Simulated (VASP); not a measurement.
# ZnSn2N3: single point with PBE

Crystal: ZnSn2N3.

```
Zn Sn N
1.0
     4.06541    0.00000    0.00000
     0.00000    4.06541    0.00000
     0.00000    0.00000    6.83925
Zn Sn N
1 2 3
Cartesian
  0.0000 0.0000 0.0000
  2.0327 2.0327 3.4196
  2.0327 2.0327 0.0000
  2.0327 0.0000 0.0000
  0.0000 2.0327 0.0000
  0.0000 0.0000 3.4196
```

The cell was generated, and may not be a known phase.

```json
{
  "Program": "VASP 6.6.1",
  "Task": "single point",
  "Functional": "PBE",
  "Potentials or basis": "VASP PAW PBE potentials, release 64 (Zn, Sn_d, N)",
  "Cutoff": "600 eV",
  "k mesh": "4 × 4 × 3",
  "Occupations": "gaussian, width 0.2 eV",
  "Spin": "no spin polarisation",
  "Dipole correction": "no",
  "Further INCAR settings": "ALGO = Normal; EDIFF = 1e-06; NBANDS = 36"
}
```

| Property | Result |
| --- | --- |
| Pressure | 0.4 GPa |
| Band gap on the k mesh | zero (an odd number of electrons rules out a gap without spin polarisation) |

Stress tensor (GPa, compression positive):
```
0.44 0.00 0.00
0.00 0.44 0.00
0.00 0.00 0.28
```

Levels at points of the mesh, in eV from the Fermi level:
```
           k point  band 25  band 26  band 27  band 28  band 29  band 30
(0.00, 0.00, 0.00)    -0.96    -0.96    -0.87    -0.71    -0.45     1.45
(0.50, 0.00, 0.00)    -2.21    -0.23    -0.01     0.72     0.75     1.17
(0.50, 0.50, 0.00)    -1.22    -1.12    -0.29    -0.20     1.28     4.22
```

Wall time 73 s on 1 thread of Intel(R) Xeon(R) Processor (Emerald Rapids), with other jobs on the host, peak memory 0.25 GiB.

Caveat: the k points lie up to 0.39 Å⁻¹ apart, too coarse for converged energies and pressures of a metal; spin-orbit coupling is left out, which moves the levels of the heavy elements; an odd number of electrons without spin polarisation forces a metal; a magnetic or distorted state may lie lower.
